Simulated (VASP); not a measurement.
The system is Ta.

```xyz
1
Lattice="-1.6458 1.6458 1.6458 1.6458 -1.6458 1.6458 1.6458 1.6458 -1.6458" Properties=species:S:1:pos:R:3 pbc="T T T"
Ta    0.0000    0.0000    0.0000
```

```yaml
Program: VASP 6.6.1
Task: relaxation of cell and atoms
Functional: r2SCAN
Potentials_or_basis: VASP PAW PBE potentials, release 64 (Ta_pv)
Cutoff: 600 eV
k_mesh: 18 × 18 × 18
Occupations: gaussian, width 0.1 eV
Spin: no spin polarisation
```

At the start: pressure 3.1 GPa; volume 17.83 Å³/atom.

Problem. Where does the relaxation end?

Solution. Over 3 steps the energy falls by 2.5 meV/atom and the volume is 18.10 Å³/atom (+1.5 %); space group Im-3m (No. 229, to 0.1 Å) before and after.

Step by step:
```
step  energy change (eV)  largest force (eV/Å)  pressure (GPa)  volume (Å³)
   1              0.0000                0.0000            3.10        17.83
   2              0.0110                0.0000           -6.60        18.74
   3             -0.0025                0.0000           -0.03        18.10
```

Final structure:
```cif
data_structure
_symmetry_space_group_name_H-M 'P 1'
_symmetry_Int_Tables_number 1
_cell_length_a 2.8648
_cell_length_b 2.8648
_cell_length_c 2.8648
_cell_angle_alpha 109.471
_cell_angle_beta 109.471
_cell_angle_gamma 109.471
_cell_volume 18.10
loop_
_atom_site_label
_atom_site_type_symbol
_atom_site_fract_x
_atom_site_fract_y
_atom_site_fract_z
_atom_site_occupancy
Ta1 Ta 0.00000 0.00000 0.00000 1
```

Caveat: the PAW data sets were made with another functional, which shifts forces and pressure a little.

Time and hardware: a run of the r2SCAN cell relaxation behind this took 3.8 min of wall time on one MPI rank of AMD EPYC 9R45 (Zen 5). Launch command: `mpirun -np 1 vasp_std > vasp.out`. The host was shared with other jobs.
